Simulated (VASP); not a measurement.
Write the native input for VASP 6.6.1 that does the following.

```
Task                   : single point
Functional             : PBE
Potentials or basis    : VASP PAW PBE potentials, release 64 (Ta_pv, As)
Cutoff                 : 500 eV
k mesh                 : 3 × 3 × 3
Occupations            : gaussian, width 0.2 eV
Spin                   : no spin polarisation
Dipole correction      : no
Further INCAR settings : ALGO = Normal; EDIFF = 1e-06; NBANDS = 36
```

The structure of TaAs3 lies in POSCAR:

```
TaAs3
1.0
    7.2996835893      0.0000000000      0.0000000000
   -3.6498417947      6.3217114279      0.0000000000
    0.0000000000      0.0000000000      4.8317335773
Ta As
2 6
Direct
    0.3333333333      0.6666666667      0.7500000000
    0.6666666667      0.3333333333      0.2500000000
    0.4561065502      0.9122131003      0.2500000000
    0.0877868997      0.5438934498      0.2500000000
    0.4561065502      0.5438934498      0.2500000000
    0.5438934498      0.0877868997      0.7500000000
    0.9122131003      0.4561065502      0.7500000000
    0.5438934498      0.4561065502      0.7500000000
```

The cell was generated, and may not be a known phase.

The input as run:

INCAR

```
SYSTEM = TaAs3
PREC = Accurate
ENCUT = 500
EDIFF = 1E-6
ISMEAR = 0
SIGMA = 0.2
LREAL = .FALSE.
LASPH = .TRUE.
NELM = 120
ALGO = Normal
ISIF = 2
LWAVE = .FALSE.
LCHARG = .FALSE.
GGA = PE
NBANDS = 36
GGA_COMPAT = .FALSE.
```

KPOINTS

```
regular mesh
0
G
  3 3 3
  0 0 0
```

Potentials or basis: VASP PAW PBE potentials, release 64 (Ta_pv, As).

Command:

```bash
$ cat potpaw_PBE.64/Ta_pv/POTCAR potpaw_PBE.64/As/POTCAR > POTCAR
$ mpirun -np 1 vasp_std > vasp.out
```

It gave:

| Quantity | Value |
| --- | --- |
| Pressure | 0.3 GPa |
| Band gap on the k mesh | zero (bands 26 and 27 overlap by 0.30 eV) |

Caveat: the k points lie up to 0.43 Å⁻¹ apart; spin-orbit coupling is left out, which moves the levels of the heavy elements.

It took 75 s on 1 thread of Intel Xeon 8481C, on a shared host, peak memory 0.32 GiB.
